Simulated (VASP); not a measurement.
Here is a VASP 6.6.1 calculation.

Contents of INCAR:

```
PREC = Accurate
ENCUT = 700
EDIFF = 1E-6
ISMEAR = 0
SIGMA = 0.05
LREAL = F
LASPH = T
NELM = 120
ALGO = Normal
ISIF = 2
LWAVE = F
LCHARG = F
GGA = PE
NBANDS = 18
GGA_COMPAT = F
```

File KPOINTS:

```
regular mesh
0
Gamma
  14 14 14
```

The input POSCAR:

```
MnO
1.0
    1.5390319197      0.8885604945      2.0128682215
   -1.5390319197      0.8885604945      2.0128682215
    0.0000000000     -1.7771209849      2.0128682232
Mn O
1 1
Direct
    1.0000000000      0.0000000000      0.0000000000
    0.5000000000      0.5000000000      0.5000000000
```

Potentials or basis: VASP PAW PBE potentials, release 64 (Mn_sv, O).

The run is started by

```sh
$ cat potpaw_PBE.64/Mn_sv/POTCAR potpaw_PBE.64/O/POTCAR > POTCAR
$ mpirun -np 1 vasp_std > vasp.out
```

(1) Predict the pressure.

(2) Estimate the band gap on the k mesh.

## Answers

(1) 4.2 GPa.

(2) zero (an odd number of electrons rules out a gap without spin polarisation).

Caveat: the cell stands under pressure; an odd number of electrons without spin polarisation forces a metal; a magnetic or distorted state may lie lower; the run has no spin polarisation; semilocal functionals often make such compounds metallic where correlation or magnetic order opens a gap, which also shifts bond lengths.

Timing: the PBE single point behind this (2 atoms in its input) needed 3.2 min (wall time) on one MPI rank of AMD EPYC 7R43 (Zen 3). The host was shared with other jobs.
